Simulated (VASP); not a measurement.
Wanted: the native input for a VASP 6.6.1 run.

```
Task                   : single point
Functional             : PBEsol
Potentials or basis    : VASP PAW PBE potentials, release 64 (Bi_d, Se)
Cutoff                 : 520 eV
k mesh                 : 6 × 6 × 6
Occupations            : gaussian, width 0.01 eV
Spin                   : no spin polarisation
Dipole correction      : no
Further INCAR settings : ALGO = Normal; EDIFF = 1e-07; NBANDS = 32
```

The structure of Bi2Se3 lies in POSCAR:

```
Bi2Se3
1.0
    2.1253291041      1.2270592456      9.7933738998
   -2.1253291041      1.2270592456      9.7933738998
    0.0000000000     -2.4541184912      9.7933738998
Bi Se
2 3
Direct
    0.4008000000      0.4008000000      0.4008000000
    0.5992000000      0.5992000000      0.5992000000
    0.0000000000      0.0000000000      0.0000000000
    0.2117000000      0.2117000000      0.2117000000
    0.7883000000      0.7883000000      0.7883000000
```

The input as run:

INCAR

```
SYSTEM = Bi2Se3
  PREC = Accurate
  ENCUT = 520
  EDIFF = 1E-7
  ISMEAR = 0
  SIGMA = 0.01
  LREAL = .False.
  LASPH = .True.
  NELM = 100
  ALGO = Normal
  ISIF = 2
  LWAVE = .False.
  LCHARG = .True.
  GGA = PS
  LELF = .True.
  LVHAR = .True.
  NBANDS = 32
```

KPOINTS

```
regular mesh
0
Gamma
  6 6 6
  0 0 0
```

Potentials or basis: VASP PAW PBE potentials, release 64 (Bi_d, Se).

Launch:

```bash
$ cat potpaw_PBE.64/Bi_d/POTCAR potpaw_PBE.64/Se/POTCAR > POTCAR
$ mpirun -np 1 vasp_std > vasp.out
```

Results of the run:

```json
{
  "Pressure": "-4.3 GPa",
  "Largest force": "0.446 eV/Å",
  "Band gap on the k mesh": "0.20 eV"
}
```

Caveat: the cell stands under tension; the PAW data sets were made with another functional, which shifts forces and pressure a little; spin-orbit coupling is left out, which moves the levels of the heavy elements.

It took 27 min on 1 thread of Intel Xeon 8259CL, on a shared host, peak memory 0.92 GiB.
